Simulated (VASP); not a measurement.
# Cr (P6_3/mmc) in VASP: a series of runs

Runs on Cr. Level: PBEsol. Tasks: single point.

Program: VASP 6.6.1. These are calculated values, not measurements. Logs are shortened: lines on timing, memory, paths and dates and some standing lists are left out, and cuts for length are marked.

### 1 The cell of the first run

It takes space group P6_3/mmc (No. 194, hexagonal). The conventional cell has a = 2.453 Å, b = 2.453 Å, c = 4.418 Å, α = 90.00°, β = 90.00°, γ = 120.00°. Within 3.2 Å of Cr (site symmetry -6m2) lie 12 Cr at 2.45 to 2.62 Å.

This isn't the form of Cr at room conditions, which is bcc.

### 2 Single point, PBEsol, collinear spin, ferromagnetic start

INCAR reads:

```
PREC = Accurate ; ENCUT = 520
EDIFF = 1E-6 ; ISMEAR = 0
SIGMA = 0.1 ; LREAL = False
LASPH = True ; NELM = 150
ALGO = Normal ; ISIF = 2
LWAVE = False ; LCHARG = False
ISPIN = 2 ; MAGMOM = 1.77 1.77
LORBIT = 11 ; LMAXMIX = 4
GGA = PS ; NBANDS = 23
```

KPOINTS reads:

```
Automatic mesh
0
Gamma
  6 6 4
```

POSCAR reads:

```
Cr
1.0
    2.4526636119      0.0000000000      0.0000000000
   -1.2263318059      2.1240689948      0.0000000000
    0.0000000000      0.0000000000      4.4182772727
Cr
2
Direct
    0.3333333333      0.6666666667      0.2500000000
    0.6666666667      0.3333333333      0.7500000000
```

Potentials or basis: VASP PAW PBE potentials, release 64 (Cr_pv).

The run is started by

```sh
cat potpaw_PBE.64/Cr_pv/POTCAR > POTCAR
mpirun -np 1 vasp_std > vasp.out
```

OUTCAR:

```text
PREC = Accurate
   ENCUT = 520
   EDIFF = 1E-6
   ISMEAR = 0
   LREAL = False
   LASPH = True
   NELM = 150
   ISIF = 2
   ISPIN = 2
   LORBIT = 11
   GGA = PS

 ion  position               nearest neighbor table
   1  0.333  0.667  0.250-   2 2.62   2 2.62   2 2.62   2 2.62   2 2.62   2 2.62
   2  0.667  0.333  0.750-   1 2.62   1 2.62   1 2.62   1 2.62   1 2.62   1 2.62

  LATTYP: Found a hexagonal cell.
 ALAT       =     2.4526636119
 C/A-ratio  =     1.8014199955

  Lattice vectors:

 A1 = (   2.4526636119,   0.0000000000,   0.0000000000)
 A2 = (  -1.2263318059,   2.1240689948,   0.0000000000)
 A3 = (   0.0000000000,   0.0000000000,   4.4182772727)

Analysis of symmetry for initial positions (statically):
=====================================================================
 Subroutine PRICEL returns:
 Original cell was already a primitive cell.

 Routine SETGRP: Setting up the symmetry group for a
 hexagonal supercell.

 Subroutine GETGRP returns: Found 24 space group operations
 (whereof 12 operations were pure point group operations)
 out of a pool of 24 trial point group operations.

The static configuration has the point symmetry D_3d.
 The point group associated with its full space group is D_6h.

Analysis of symmetry for dynamics (positions and initial velocities):
=====================================================================
 Subroutine PRICEL returns:
 Original cell was already a primitive cell.

 Routine SETGRP: Setting up the symmetry group for a
 hexagonal supercell.

 Subroutine GETGRP returns: Found 24 space group operations
 (whereof 12 operations were pure point group operations)
 out of a pool of 24 trial point group operations.

The dynamic configuration has the point symmetry D_3d.
 The point group associated with its full space group is D_6h.

Analysis of structural, dynamic, and magnetic symmetry:
=====================================================================
 Subroutine PRICEL returns:
 Original cell was already a primitive cell.

 Routine SETGRP: Setting up the symmetry group for a
 hexagonal supercell.

 Subroutine GETGRP returns: Found 24 space group operations
 (whereof 12 operations were pure point group operations)
 out of a pool of 24 trial point group operations.

The overall configuration has the point symmetry D_3d.
 The point group associated with its full space group is D_6h.

 Subroutine INISYM returns: Found 24 space group operations
 (whereof 12 operations are pure point group operations),
 and found     1 'primitive' translations

----------------------------------------------------------------------------------------

                                     Primitive cell

  volume of cell :      23.0176

  direct lattice vectors                    reciprocal lattice vectors
     2.452663612  0.000000000  0.000000000     0.407719997  0.235397250  0.000000000
    -1.226331806  2.124068995  0.000000000     0.000000000  0.470794500  0.000000000
     0.000000000  0.000000000  4.418277273     0.000000000  0.000000000  0.226332559

  length of vectors
     2.452663612  2.452663612  4.418277273     0.470794500  0.470794500  0.226332559

  position of ions in fractional coordinates (direct lattice)
     0.333333333  0.666666667  0.250000000
     0.666666667  0.333333333  0.750000000

  ion indices of the primitive-cell ions
   primitive index   ion index
                 1           1
                 2           2

----------------------------------------------------------------------------------------

 KPOINTS: Automatic mesh

Automatic generation of k-mesh.
 Grid dimensions read from file:
 generate k-points for:    6    6    4

 Generating k-lattice:

  Cartesian coordinates                     Fractional coordinates (reciprocal lattice)
     0.067953333  0.039232875  0.000000000     0.166666667  0.000000000  0.000000000
     0.000000000  0.078465750  0.000000000     0.000000000  0.166666667  0.000000000
     0.000000000  0.000000000  0.056583140     0.000000000  0.000000000  0.250000000

  Length of vectors
     0.078465750  0.078465750  0.056583140

  Shift w.r.t. Gamma in fractional coordinates (k-lattice)
     0.000000000  0.000000000  0.000000000

 Subroutine IBZKPT returns following result:
 ===========================================

 Found     21 irreducible k-points:

 Following reciprocal coordinates:
            Coordinates               Weight
  0.000000  0.000000  0.000000      1.000000
  0.166667 -0.000000  0.000000      6.000000
  0.333333 -0.000000  0.000000      6.000000
  0.500000  0.000000  0.000000      3.000000
  0.166667  0.166667  0.000000      6.000000
  0.333333  0.166667  0.000000     12.000000
[... 13 lines left out ...]
  0.333333  0.166667  0.500000     12.000000
  0.333333  0.333333  0.500000      2.000000
   k-points           NKPTS =     21   k-points in BZ     NKDIM =     21   number of bands    NBANDS=     23
   number of dos      NEDOS =    301   number of ions     NIONS =      2
   total plane-waves  NPLWV =  11664
   dimension x,y,z NGX =    18 NGY =   18 NGZ =   36
   dimension x,y,z NGXF=    36 NGYF=   36 NGZF=   72
   ions per type =               2
   NGX,Y,Z   is equivalent  to a cutoff of  12.20, 12.20, 13.55 a.u.
   NGXF,Y,Z  is equivalent  to a cutoff of  24.40, 24.40, 27.09 a.u.
 SYSTEM =  unknown system
   PREC   = accura    normal or accurate (medium, high low for compatibility)
   ISTART =      0    job   : 0-new  1-cont  2-samecut
   ICHARG =      2    charge: 1-file 2-atom 10-const
   ISPIN  =      2    spin polarized calculation?
   LNONCOLLINEAR =      F non collinear calculations
   LSORBIT =      F    spin-orbit coupling
   LASPH  =      T    aspherical Exc in radial PAW
   ENCUT  =  520.0 eV  38.22 Ry    6.18 a.u.   4.56  4.56  8.22*2*pi/ulx,y,z
   NELM   =    150;   NELMIN=  2; NELMDL= -5     # of ELM steps
   EDIFF  = 0.1E-05   stopping-criterion for ELM
   LREAL  =      F    real-space projection
   EDIFFG = 0.1E-04   stopping-criterion for IOM
   NSW    =      0    number of steps for IOM
   IBRION =     -1    ionic relax: 0-MD 1-quasi-New 2-CG
   NFREE  =      0    steps in history (QN), initial steepest desc. (CG)
   ISIF   =      2    stress and relaxation
   ISYM   =      2    0-nonsym 1-usesym 2-fastsym
   POTIM  = 0.5000    time-step for ionic-motion
   TEBEG  =    0.0;   TEEND  =   0.0 temperature during run
   PSTRESS=    0.0 pullay stress
   NELECT =      24.0000    total number of electrons
   NUPDOWN=      -1.0000    fix difference up-down
   EMIN   =  10.00;   EMAX   =-10.00  energy-range for DOS
   EFERMI =   0.00;   METHOD = LEGACY
   ISMEAR =     0;   SIGMA  =   0.10  broadening in eV -4-tet -1-fermi 0-gaus
   EFERMI_NEDOS =   21; number of points for ismear=-14 and -15
   IALGO  =     38    algorithm
   IMIX   =      4    mixing-type and parameters
     AMIX     =   0.40;   BMIX     =  1.00
     AMIX_MAG =   1.60;   BMIX_MAG =  1.00
  volume/ion in A,a.u.               =      11.51        77.67
  Fermi-wavevector in a.u.,A,eV,Ry     =   1.660066  3.137070 37.495201  2.755820
  Thomas-Fermi vector in A             =   2.747366
   LORBIT       =     11    0 simple, 1 ext, 2 COOP (PROOUT), +10 PAW based schemes
   GGA     = PS    functional components
   LHFCALC =     F    Hartree Fock is set to
   AEXX    =    0.0000 exact exchange contribution
   IVDW    =     0    specifies the selected vdW correction
   LEPSILON=     F    determine dielectric tensor
   LRPA    =     F    only Hartree local field effects (RPA)
 spin polarized calculation
 Gauss-broadening in eV      SIGMA  =   0.10
  energy-cutoff  :      520.00
  volume of cell :       23.02
 maximum number of plane-waves:       635
   NGX =  9   NGY =  9   NGZ = 17

 number of electron      24.0000002 magnetization       0.3017412

 number of electron      24.0000002 magnetization      -0.0002563

 Free energy of the ion-electron system (eV)
  ---------------------------------------------------
  ext. energy  EPLUGINS =         0.00000000
  ---------------------------------------------------
  free energy    TOTEN  =       -19.63875702 eV

  energy without entropy =      -19.62294962  energy(sigma->0) =      -19.63085332

 E-fermi :  10.7548     XC(G=0): -13.8350

 val. band max:       10.6513040193   @ k =   0.5000   0.0000   0.2500
 cond. band min:      10.7646652183   @ k =   0.3333  -0.0000   0.5000
 fundamental gap:      0.1133611990
 Fermi energy:        10.7547807858

 spin component 1

 k-point     1 :       0.0000    0.0000    0.0000
  band No.  band energies     occupation
      1     -32.4530      1.00000
      2     -31.7124      1.00000
      3     -31.5496      1.00000
      4     -31.5496      1.00000
      5     -31.4812      1.00000
      6     -31.4812      1.00000
[... 15 lines left out ...]
     22      30.7824      0.00000
     23      31.1701      0.00000
[... 496 lines left out ...]
  band No.  band energies     occupation
      1     -32.2767      1.00000
      2     -32.2767      1.00000
      3     -32.1794      1.00000
      4     -32.1794      1.00000
      5     -31.8165      1.00000
      6     -31.8165      1.00000
[... 15 lines left out ...]
     22      20.8450      0.00000
     23      23.1838      0.00000
 Fermi energy:        10.7547807858

 spin component 2

 k-point     1 :       0.0000    0.0000    0.0000
  band No.  band energies     occupation
      1     -32.4531      1.00000
      2     -31.7125      1.00000
      3     -31.5496      1.00000
      4     -31.5496      1.00000
      5     -31.4813      1.00000
      6     -31.4813      1.00000
[... 15 lines left out ...]
     22      30.7823      0.00000
     23      31.1700      0.00000
[... 497 lines left out ...]
      1     -32.2767      1.00000
      2     -32.2767      1.00000
      3     -32.1794      1.00000
      4     -32.1794      1.00000
      5     -31.8166      1.00000
      6     -31.8166      1.00000
[... 15 lines left out ...]
     22      20.8449      0.00000
     23      23.1837      0.00000

------------------------ aborting loop because EDIFF is reached ----------------------------------------

  FORCE on cell =-STRESS in cart. coord.  units (eV):
  Direction    XX          YY          ZZ          XY          YZ          ZX
  --------------------------------------------------------------------------------------
  -------------------------------------------------------------------------------------
  Total       -0.0924836     -0.0924836     -0.0641306     -0.0000000      0.0000000      0.0000000
  in kB       -6.4374744     -6.4374744     -4.4639164     -0.0000000      0.0000000      0.0000000
  external PRESSURE =      -5.7796217 kB  Pullay stress =       0.0000000 kB

 VOLUME and BASIS-vectors are now :
 -----------------------------------------------------------------------------
  energy-cutoff  :      520.00
  volume of cell :       23.02
      direct lattice vectors                 reciprocal lattice vectors
     2.452663612  0.000000000  0.000000000     0.407719997  0.235397250  0.000000000
    -1.226331806  2.124068995  0.000000000     0.000000000  0.470794500  0.000000000
     0.000000000  0.000000000  4.418277273     0.000000000  0.000000000  0.226332559

 POSITION                                       TOTAL-FORCE (eV/Angst)
 -----------------------------------------------------------------------------------
     -0.00000      1.41605      1.10457        -0.000000     -0.000000      0.000000
      1.22633      0.70802      3.31371         0.000000      0.000000      0.000000
 -----------------------------------------------------------------------------------
    total drift:                               -0.000000      0.000000     -0.000000

  FREE ENERGIE OF THE ION-ELECTRON SYSTEM (eV)
  ---------------------------------------------------
  free  energy   TOTEN  =       -19.6387570192 eV

  energy  without entropy=      -19.6229496194  energy(sigma->0) =      -19.63085332

 total charge

# of ion       s       p       d       tot
------------------------------------------
    1        0.441   6.402   4.247  11.091
    2        0.441   6.402   4.247  11.091
--------------------------------------------------
tot          0.883  12.805   8.494  22.181

 magnetization (x)

# of ion       s       p       d       tot
------------------------------------------
    1       -0.000  -0.000  -0.000  -0.000
    2       -0.000  -0.000  -0.000  -0.000
--------------------------------------------------
tot         -0.000  -0.000  -0.000  -0.000
```

Wall time 25 s (1 thread of Intel Xeon 8259CL, shared host); peak memory 0.14 GiB.

What came out:

- Free energy: -19.6388 eV
- Pressure: -0.6 GPa
- Band gap on the k mesh: zero (filled and empty bands overlap)
- Net moment: 0.00 μB per cell
- Valence electrons inside the program's atomic spheres: Cr 11.09

Stress tensor (GPa, compression positive):
```
-0.64  0.00  0.00
 0.00 -0.64  0.00
 0.00  0.00 -0.45
```

Caveat: the k points lie up to 0.49 Å⁻¹ apart, too coarse for converged energies and pressures of a metal; an empty level that is flat over the whole mesh marks a ghost state of the potentials, not a band; the PAW data sets were made with another functional, which shifts forces and pressure a little.

### 3 Single point, PBEsol, collinear spin, ferromagnetic start

This run uses another cell than the first one, of 16.34 Å³/atom.

INCAR reads:

```
PREC     = Accurate       # precision mode
ENCUT    = 520            # plane-wave cutoff, eV
EDIFF    = 1E-6           # SCF threshold, eV
ISMEAR   = 0              # smearing method
SIGMA    = 0.1            # smearing width, eV
LREAL    = False          # projectors in reciprocal space
LASPH    = True           # aspherical terms in the spheres
NELM     = 150            # most SCF steps
ALGO     = Normal         # electronic algorithm
ISIF     = 2              # what is computed and relaxed
LWAVE    = False          # write WAVECAR
LCHARG   = False          # write CHGCAR
ISPIN    = 2              # spin polarisation
MAGMOM   = 3 3            # initial moments
LORBIT   = 11             # projections on sites
LMAXMIX  = 4              # l up to which the mixer works
GGA      = PS             # functional
NBANDS   = 23             # bands
```

KPOINTS reads:

```
regular mesh
0
Gamma
  6 6 4
```

POSCAR reads:

```
Cr
1.0
    2.8968574169      0.0000000000      0.0000000000
   -1.4484287084      2.5087521142      0.0000000000
    0.0000000000      0.0000000000      4.4978668076
Cr
2
Direct
    0.3333333333      0.6666666667      0.2500000000
    0.6666666667      0.3333333333      0.7500000000
```

Potentials or basis: VASP PAW PBE potentials, release 64 (Cr_pv).

The run is started by

```sh
cat potpaw_PBE.64/Cr_pv/POTCAR > POTCAR
mpirun -np 1 vasp_std > vasp.out
```

Wall time 35 s (1 thread of Intel Xeon 8259CL, shared host); peak memory 0.17 GiB.

It converged, with:

| Property | Result |
| --- | --- |
| Free energy | -17.9384 eV |
| Pressure | -35.1 GPa |
| Net moment | 3.44 μB per cell |
| Site moments | Cr +1.61 μB |
| Valence electrons inside the program's atomic spheres | Cr 10.53 |

Stress tensor (GPa, compression positive):
```
-35.74   0.00   0.00
  0.00 -35.74   0.00
  0.00   0.00 -33.68
```

Levels at points of the mesh, in eV from the Fermi level:
Spin up:
| k point | band 10 | band 11 | band 12 | band 13 | band 14 | band 15 | band 16 | band 17 | band 18 | band 19 |
| --- | --- | --- | --- | --- | --- | --- | --- | --- | --- | --- |
| (0.00, 0.00, 0.00) | -1.02 | -0.81 | -0.68 | -0.68 | -0.58 | -0.58 | 0.37 | 0.57 | 0.57 | 6.05 |
| (0.50, 0.00, 0.00) | -1.56 | -1.34 | -0.97 | -0.56 | 0.65 | 0.83 | 0.85 | 1.90 | 3.19 | 6.21 |
| (0.00, 0.00, 0.50) | -1.27 | -1.13 | -1.13 | -1.13 | -1.13 | 0.31 | 0.31 | 0.31 | 0.31 | 6.21 |
| (0.50, 0.00, 0.50) | -2.02 | -0.41 | -0.41 | 0.11 | 0.11 | 0.76 | 0.76 | 1.68 | 1.68 | 6.11 |
Spin down:
```csv
k point,band 7,band 8,band 9,band 10,band 11,band 12,band 13,band 14
"(0.00, 0.00, 0.00)",-6.36,-2.46,0.37,0.37,0.55,0.75,0.75,0.86
"(0.50, 0.00, 0.00)",-2.33,-1.89,-1.54,-0.83,0.17,0.43,0.77,2.19
"(0.00, 0.00, 0.50)",-4.45,-4.45,-0.05,-0.05,0.28,0.28,0.28,0.28
"(0.50, 0.00, 0.50)",-2.26,-2.26,-0.80,-0.80,1.05,1.05,1.15,1.15
```

Caveat: the k points lie up to 0.42 Å⁻¹ apart; the PAW data sets were made with another functional, which shifts forces and pressure a little.

[end of part 1 of 2]
